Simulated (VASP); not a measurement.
# SmTa3Cl2 in VASP: a series of runs

Runs on SmTa3Cl2. Level: PBE. Tasks: relaxation of shape and atoms at fixed volume, single point.

Program: VASP 6.6.1. These are calculated values, not measurements. Logs are shortened: lines on timing, memory, paths and dates and some standing lists are left out, and cuts for length are marked.

### Step 1. The cell of the first run

The structure is trigonal, space group P3m1 (No. 156). The conventional cell has a = 4.788 Å, b = 4.788 Å, c = 6.629 Å, α = 90.00°, β = 90.00°, γ = 120.00°. Sm (site symmetry 3m) has 6 Cl at 2.76 to 2.92 Å and 5 Ta at 3.07 to 3.70 Å within 3.7 Å. Ta (site symmetry 3m) has 1 Cl at 2.42 Å and 6 Ta at 2.83 to 2.87 Å within 3.2 Å. Within 3.2 Å of Ta (site symmetry 3m) lie 1 Cl at 2.46 Å and 6 Ta at 2.77 to 2.87 Å. Ta (site symmetry 3m) has 6 Ta at 2.77 to 2.83 Å and 2 Sm at 3.07 to 3.56 Å within 3.6 Å. Cl (site symmetry 3m) has 1 Ta at 2.42 Å and 3 Sm at 2.76 Å and 3 Cl at 2.94 Å within 3.2 Å. Cl (site symmetry 3m) has 1 Ta at 2.46 Å and 3 Sm at 2.92 Å and 3 Cl at 2.94 Å within 3.2 Å.

### Step 2. Relaxation of shape and atoms at fixed volume, PBE (21.93 Å³/atom)

The input, INCAR:

```
PREC = Accurate ; ENCUT = 500
EDIFF = 1E-7 ; ISMEAR = 0
SIGMA = 0.1 ; LREAL = False
LASPH = True ; NELM = 200
ALGO = Normal ; ISIF = 4
LWAVE = False ; LCHARG = False
GGA = PE ; IBRION = 2
NSW = 50 ; EDIFFG = -0.01
GGA_COMPAT = False ; NELMIN = 4
LMAXMIX = 6
```

The input, KPOINTS:

```
regular mesh
0
Gamma
  6 6 6
```

The input, POSCAR:

```
SmTa3Cl2
1.0
    4.7877192853      0.0000000000      0.0000000000
   -2.3938596427      4.1462865272      0.0000000000
    0.0000000000      0.0000000000      6.6289830687
Sm Ta Cl
1 3 2
Direct
    0.6666666667      0.3333333333      0.9467100725
    0.0000000000      0.0000000000      0.5763324800
    0.3333333333      0.6666666667      0.4615214634
    0.6666666667      0.3333333333      0.4842032530
    0.0000000000      0.0000000000      0.9409811665
    0.3333333333      0.6666666667      0.0902515648
```

Potentials or basis: VASP PAW PBE potentials, release 64 (Sm_3, Ta_pv, Cl), 4f in core.

On the command line:

```console
$ cat potpaw_PBE.64/Sm_3/POTCAR potpaw_PBE.64/Ta_pv/POTCAR potpaw_PBE.64/Cl/POTCAR > POTCAR
$ mpirun -np 1 vasp_std > vasp.out
```

OUTCAR:

```text
PREC = Accurate
   ENCUT = 500
   EDIFF = 1E-7
   ISMEAR = 0
   LREAL = False
   LASPH = True
   NELM = 200
   ISIF = 4
   GGA = PE
   IBRION = 2
   NSW = 50
   EDIFFG = -0.01
   NELMIN = 4

 ion  position               nearest neighbor table
   1  0.667  0.333  0.947-   5 2.76   5 2.76   5 2.76   6 2.92   6 2.92   6 2.92   4 3.07   4 3.56
                             2 3.70   2 3.70   2 3.70
   2  0.000  0.000  0.576-   5 2.42   4 2.83   4 2.83   4 2.83   3 2.87   3 2.87   3 2.87   1 3.70
                             1 3.70   1 3.70
   3  0.333  0.667  0.462-   6 2.46   4 2.77   4 2.77   4 2.77   2 2.87   2 2.87   2 2.87
   4  0.667  0.333  0.484-   3 2.77   3 2.77   3 2.77   2 2.83   2 2.83   2 2.83   1 3.07   1 3.56

   5  0.000  0.000  0.941-   2 2.42   1 2.76   1 2.76   1 2.76
   6  0.333  0.667  0.090-   3 2.46   1 2.92   1 2.92   1 2.92

  LATTYP: Found a hexagonal cell.
 ALAT       =     4.7877192853
 C/A-ratio  =     1.3845805641

  Lattice vectors:

 A1 = (   4.7877192853,   0.0000000000,   0.0000000000)
 A2 = (  -2.3938596427,   4.1462865272,   0.0000000000)
 A3 = (   0.0000000000,   0.0000000000,   6.6289830687)

Analysis of symmetry for initial positions (statically):
=====================================================================
 Subroutine PRICEL returns:
 Original cell was already a primitive cell.

 Routine SETGRP: Setting up the symmetry group for a
 hexagonal supercell.

 Subroutine GETGRP returns: Found  6 space group operations
 (whereof  6 operations were pure point group operations)
 out of a pool of 24 trial point group operations.

The static configuration has the point symmetry C_3v.

Analysis of symmetry for dynamics (positions and initial velocities):
=====================================================================
 Subroutine PRICEL returns:
 Original cell was already a primitive cell.

 Routine SETGRP: Setting up the symmetry group for a
 hexagonal supercell.

 Subroutine GETGRP returns: Found  6 space group operations
 (whereof  6 operations were pure point group operations)
 out of a pool of 24 trial point group operations.

The dynamic configuration has the point symmetry C_3v.

 Subroutine INISYM returns: Found  6 space group operations
 (whereof  6 operations are pure point group operations),
 and found     1 'primitive' translations

[... 123 lines left out ...]
  volume/ion in A,a.u.               =      21.93       148.01
  Fermi-wavevector in a.u.,A,eV,Ry     =   1.245869  2.354352 21.118836  1.552191
  Thomas-Fermi vector in A             =   2.380072
   LORBIT       =      0    0 simple, 1 ext, 2 COOP (PROOUT), +10 PAW based schemes
   GGA     = PE    functional components
   LHFCALC =     F    Hartree Fock is set to
   AEXX    =    0.0000 exact exchange contribution
   IVDW    =     0    specifies the selected vdW correction
   LEPSILON=     F    determine dielectric tensor
   LRPA    =     F    only Hartree local field effects (RPA)
 conjugate gradient relaxation of ions
 non-spin polarized calculation
 Gauss-broadening in eV      SIGMA  =   0.10
  energy-cutoff  :      500.00
  volume of cell :      131.59
 maximum number of plane-waves:      3396
 NGX is ok and might be reduce to    36

--------------------------------------- Ionic step        1  -------------------------------------------

 number of electron      58.0000002 magnetization

 Free energy of the ion-electron system (eV)
  ---------------------------------------------------
  ext. energy  EPLUGINS =         0.00000000
  ---------------------------------------------------
  free energy    TOTEN  =       -45.11945396 eV

  energy without entropy =      -45.09805369  energy(sigma->0) =      -45.10875383

------------------------ aborting loop because EDIFF is reached ----------------------------------------

  FORCE on cell =-STRESS in cart. coord.  units (eV):
  Direction    XX          YY          ZZ          XY          YZ          ZX
  --------------------------------------------------------------------------------------
  -------------------------------------------------------------------------------------
  Total        2.9959435      2.9959435      2.0511063     -0.0000000      0.0000000      0.0000000
  in kB       36.4761764     36.4761764     24.9726056     -0.0000000      0.0000000      0.0000000
  external PRESSURE =      32.6416528 kB  Pullay stress =       0.0000000 kB
[... 101 lines left out ...]
  FREE ENERGIE OF THE ION-ELECTRON SYSTEM (eV)
  ---------------------------------------------------
  free  energy   TOTEN  =       -45.1324093365 eV

  energy  without entropy=      -45.1105212595  energy(sigma->0) =      -45.12146530

[... ionic steps 4 to 11 ...]

--------------------------------------- Ionic step       12  -------------------------------------------

 number of electron      58.0000005 magnetization

------------------------ aborting loop because EDIFF is reached ----------------------------------------
[... 75 lines left out ...]
--------------------------------------- Ionic step       14  -------------------------------------------

 number of electron      58.0000004 magnetization

 Free energy of the ion-electron system (eV)
  ---------------------------------------------------
  ext. energy  EPLUGINS =         0.00000000
  ---------------------------------------------------
  free energy    TOTEN  =       -45.13708211 eV

  energy without entropy =      -45.11441399  energy(sigma->0) =      -45.12574805

 E-fermi :   4.8768     XC(G=0): -10.7746

 val. band max:        4.8687987117   @ k =   0.1667   0.1667   0.5000
 cond. band min:       4.8845308956   @ k =   0.3333   0.3333   0.5000
 fundamental gap:      0.0157321839
 Fermi energy:         4.8767672036

 k-point     1 :       0.0000    0.0000    0.0000
  band No.  band energies     occupation
      1     -36.7932      2.00000
      2     -29.5598      2.00000
      3     -29.5101      2.00000
      4     -29.4269      2.00000
      5     -29.4269      2.00000
      6     -29.3355      2.00000
[... 877 lines left out ...]
     33       6.8837      0.00000
     34       7.0697      0.00000

 [... further k-points ...]

------------------------ aborting loop because EDIFF is reached ----------------------------------------

  FORCE on cell =-STRESS in cart. coord.  units (eV):
  Direction    XX          YY          ZZ          XY          YZ          ZX
  --------------------------------------------------------------------------------------
  -------------------------------------------------------------------------------------
  Total        1.5637977      1.5637977      1.5883439     -0.0000000      0.0000000      0.0000000
  in kB       19.0395317     19.0395317     19.3383859     -0.0000000      0.0000000      0.0000000
  external PRESSURE =      19.1391498 kB  Pullay stress =       0.0000000 kB
[... 21 lines left out ...]
  FREE ENERGIE OF THE ION-ELECTRON SYSTEM (eV)
  ---------------------------------------------------
  free  energy   TOTEN  =       -45.1370821091 eV

  energy  without entropy=      -45.1144139922  energy(sigma->0) =      -45.12574805

 reached required accuracy - stopping structural energy minimisation
```

CONTCAR:

```text
SmTa3Cl2
   1.00000000000000
     4.8303275981817206   -0.0000000000281153    0.0000000000000000
    -2.4151637991656534    4.1831864085245511   -0.0000000000000000
     0.0000000000000000    0.0000000000000000    6.5125503696028257
  Sm              Ta              Cl
     1     3     2
Direct
     0.6666666667000030    0.3333333332999970    0.9543061522032683
     0.0000000000000000    0.0000000000000000    0.5731379679258559
     0.3333333332999970    0.6666666667000030    0.4602043255676591
     0.6666666667000030    0.3333333332999970    0.4837363983073800
     0.0000000000000000    0.0000000000000000    0.9465719608142097
     0.3333333332999970    0.6666666667000030    0.0820431953816163

  0.00000000E+00  0.00000000E+00  0.00000000E+00
  0.00000000E+00  0.00000000E+00  0.00000000E+00
  0.00000000E+00  0.00000000E+00  0.00000000E+00
  0.00000000E+00  0.00000000E+00  0.00000000E+00
  0.00000000E+00  0.00000000E+00  0.00000000E+00
  0.00000000E+00  0.00000000E+00  0.00000000E+00
```

Wall time 19 min (1 thread of Intel Xeon Platinum 8259CL at 2.50GHz (Skylake/Cascade Lake), shared host); peak memory 0.33 GiB.

Results:

```yaml
Free_energy: -45.1371 eV
Energy_gained_by_relaxing: 2.9 meV/atom
Ionic_steps: 14
Pressure_after_relaxing: 1.9 GPa
Largest_force_after_relaxing: 0.004 eV/Å
Band_gap_on_the_k_mesh: zero (bands 29 and 30 overlap by 0.88 eV)
```

Forces on the atoms (eV/Å):
```
Sm   0.000  0.000  0.004
Ta   0.000  0.000  0.001
Ta   0.000  0.000 -0.001
Ta   0.000  0.000  0.000
Cl   0.000  0.000 -0.003
Cl   0.000  0.000 -0.001
```

Step by step:
```csv
step,energy change (eV),largest force (eV/Å),pressure (GPa),volume (Å³)
1,0.0000,0.1789,3.26,131.59
2,-0.0074,0.1619,2.91,131.59
3,-0.0130,0.1782,2.22,131.59
4,-0.0138,0.1544,1.95,131.59
5,-0.0150,0.0717,2.06,131.59
6,-0.0157,0.0564,2.07,131.59
7,-0.0167,0.0674,2.08,131.59
8,-0.0172,0.0446,2.03,131.59
9,-0.0173,0.0470,2.01,131.59
10,-0.0174,0.0450,1.97,131.59
11,-0.0175,0.0198,1.99,131.59
12,-0.0176,0.0127,1.95,131.59
13,-0.0176,0.0154,1.92,131.59
14,-0.0176,0.0036,1.91,131.59
```

Final structure:
```
CELL_PARAMETERS angstrom
4.83033 0.00000 0.00000
-2.41516 4.18319 0.00000
0.00000 0.00000 6.51255
ATOMIC_POSITIONS crystal
Sm 0.66667 0.33333 0.95431
Ta 0.00000 0.00000 0.57314
Ta 0.33333 0.66667 0.46020
Ta 0.66667 0.33333 0.48374
Cl 0.00000 0.00000 0.94657
Cl 0.33333 0.66667 0.08204
```

Levels at points of the mesh, in eV from the Fermi level:
```csv
k point,band 26,band 27,band 28,band 29,band 30,band 31,band 32,band 33
"(0.00, 0.00, 0.00)",-1.01,-1.01,-0.40,0.29,0.29,0.90,0.90,1.85
"(0.50, 0.00, 0.00)",-1.65,-0.90,-0.83,-0.57,-0.47,1.66,1.68,2.31
"(0.00, 0.00, 0.50)",-0.99,-0.99,0.40,0.40,0.57,0.68,0.68,2.08
"(0.50, 0.00, 0.50)",-1.18,-0.91,-0.79,-0.55,0.57,0.90,1.58,1.78
```

Caveat: spin-orbit coupling is left out, which moves the levels of the heavy elements; the 4f electrons are frozen in the core, so they carry no moment and show no levels; the run has no spin polarisation.

### Step 3. Single point, PBE

This run uses another cell than the first one, of 22.62 Å³/atom.

The input, INCAR:

```
ALGO     = Normal         # electronic algorithm
EDIFF    = 1E-6           # SCF threshold, eV
ENCUT    = 500            # plane-wave cutoff, eV
GGA      = PE             # functional
GGA_COMPAT= False        
ISIF     = 2              # what is computed and relaxed
ISMEAR   = 0              # smearing method
LASPH    = True           # aspherical terms in the spheres
LCHARG   = False          # write CHGCAR
LMAXMIX  = 6              # l up to which the mixer works
LREAL    = False          # projectors in reciprocal space
LWAVE    = False          # write WAVECAR
NBANDS   = 38             # bands
NELM     = 200            # most SCF steps
PREC     = Accurate       # precision mode
SIGMA    = 0.2            # smearing width, eV
```

The input, KPOINTS:

```
k-points
0
Gamma
  6 6 4
```

The input, POSCAR:

```
SmTa3Cl2
1.0
    4.8361431128      0.0000021931     -0.0001619501
   -2.4180678319      4.1883305676      0.0006948433
    0.0005364712     -0.0001463421      6.7004137189
Sm Ta Cl
1 3 2
Direct
   -0.0000208543     -0.0000433679     -0.0513286020
    0.3333637592      0.6667106418      0.5765372644
    0.6666977771      0.3333809856      0.4592693525
    0.0000229252      0.0000329120      0.4855677939
    0.3333209794      0.6666440111      0.9409594438
    0.6666154136      0.3332748175      0.0889947475
```

Potentials or basis: VASP PAW PBE potentials, release 64 (Sm_3, Ta_pv, Cl), 4f in core.

On the command line:

```console
$ cat potpaw_PBE.64/Sm_3/POTCAR potpaw_PBE.64/Ta_pv/POTCAR potpaw_PBE.64/Cl/POTCAR > POTCAR
$ mpirun -np 1 vasp_std > vasp.out
```

Run time: 5.6 min. Hardware: 1 thread of Intel Xeon Platinum 8259CL at 2.50GHz (Skylake/Cascade Lake), shared host; peak memory 0.48 GiB.

It converged, with:

- Free energy: -45.1973 eV
- Pressure: 0.1 GPa
- Largest force: 0.023 eV/Å
- Band gap on the k mesh: zero (bands 29 and 30 overlap by 0.83 eV)

Forces on the atoms (eV/Å):
```
Sm   0.000  0.000  0.012
Ta   0.000 -0.001 -0.023
Ta   0.000  0.000  0.006
Ta   0.000  0.000  0.000
Cl   0.000  0.000  0.019
Cl   0.000  0.000 -0.014
```

Levels at points of the mesh, in eV from the Fermi level:
| k point | band 26 | band 27 | band 28 | band 29 | band 30 | band 31 | band 32 | band 33 |
| --- | --- | --- | --- | --- | --- | --- | --- | --- |
| (0.00, 0.00, 0.00) | -1.01 | -1.01 | -0.49 | 0.30 | 0.30 | 0.91 | 0.91 | 1.84 |
| (0.50, 0.00, 0.00) | -1.55 | -0.86 | -0.82 | -0.56 | -0.41 | 1.56 | 1.60 | 2.16 |
| (0.00, 0.50, 0.00) | -1.56 | -0.86 | -0.82 | -0.56 | -0.41 | 1.56 | 1.60 | 2.16 |
| (0.50, 0.50, 0.00) | -1.55 | -0.86 | -0.82 | -0.56 | -0.41 | 1.56 | 1.60 | 2.16 |
| (0.00, 0.00, 0.50) | -1.01 | -1.01 | 0.42 | 0.42 | 0.52 | 0.67 | 0.67 | 2.14 |
| (0.50, 0.00, 0.50) | -1.24 | -0.90 | -0.80 | -0.53 | 0.54 | 1.01 | 1.45 | 1.65 |
| (0.00, 0.50, 0.50) | -1.24 | -0.90 | -0.80 | -0.53 | 0.54 | 1.01 | 1.45 | 1.65 |
| (0.50, 0.50, 0.50) | -1.24 | -0.90 | -0.80 | -0.53 | 0.54 | 1.01 | 1.45 | 1.65 |

Caveat: spin-orbit coupling is left out, which moves the levels of the heavy elements; the 4f electrons are frozen in the core, so they carry no moment and show no levels; the run has no spin polarisation. With open d or f shells a metallic result of PBE can be an artefact of self-interaction; +U or a hybrid may open a gap.

[end of part 1 of 2]
